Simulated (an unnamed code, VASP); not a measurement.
**Two plane-wave programs on Mn**

INCAR

```
SYSTEM = Mn
PREC = Accurate
ENCUT = 520
EDIFF = 1E-6
ISMEAR = -1
SIGMA = 0.1
LREAL = .False.
LASPH = .True.
NELM = 100
ALGO = Normal
ISIF = 2
LWAVE = .False.
LCHARG = .False.
NBANDS = 12
```

Contents of KPOINTS:

```
Automatic mesh
0
Gamma
  16 16 16
  0 0 0
```

The input POSCAR:

```
Mn
1.0
    2.2297844371      0.0000000000      0.0000000000
    0.0000000000      2.2297844371      0.0000000000
    0.0000000000      0.0000000000      2.2297844371
Mn
1
Direct
    0.0000000000      0.0000000000      0.0000000000
```

Input for the unnamed code:

```yaml
crystal:
  lattice:
    - [2.2297844371, 0.0, 0.0]
    - [0.0, 2.2297844371, 0.0]
    - [0.0, 0.0, 2.2297844371]
  atoms:
    - { symbol: Mn, position: [0.0, 0.0, 0.0] }
hamiltonian:
  xc: lda
  pseudopotentials:
    kind: paw
    paw:
      Mn: "pseudopotentials/Mn.paw"
basis:
  ecutwfc: 420
  fft_grid_basis: typed
kpoints:
  mp_grid: { grid: [16, 16, 16], shift: [0, 0, 0] }
magnetization:
  spin_polarized: false
scf:
  occupations: { method: fermi_dirac, width: 0.1 }
  lower_state_search: "off"
output:
  stress: true
  write_density: true
  write_potential: true
  elf: true
  volumetric_format: npy
```

Alike in both runs: task single point; functional LDA; k mesh 16 × 16 × 16; occupations fermi-dirac, width 0.1 eV; no spin polarisation.

```csv
,VASP,unnamed code
version,VASP 6.6.1,unnamed code
potentials or method,"VASP PAW LDA potentials, release 64 (Mn_pv), cutoff 520 eV","plane waves (420 eV) with PAW, scalar-relativistic"
valence electrons in the cell,13,15
```

```tsv
	VASP	unnamed code	unnamed code less VASP
pressure (GPa)	0.8	0.0	-0.88
```

LDA's correlation is that of Perdew and Zunger in VASP and of Perdew and Wang (1992) in the unnamed code. VASP's potentials hold 13 valence electrons a cell and the unnamed code's 15, so a difference there can come from the potentials and not from the codes.

Time and hardware:

|  | unnamed code | VASP |
| --- | --- | --- |
| wall time | 0.98 s | not given |
| run on | 2 threads | 1 core |
| processor | Arm Neoverse V2 | AMD EPYC 9R45 (Zen 5) |
| launch command | `dft run input.yaml --threads 2 --pin off --max-ram 5120MiB --backend cpu --events-out ev --progress --plain --runs-dir out` | `mpirun -np 1 vasp_std > vasp.out` |

Each time is that of a single run on a host shared with other jobs, which can slow it. A run may also have computed things that aren't shown. The unnamed code was a development build. These times show the scale of the cost.
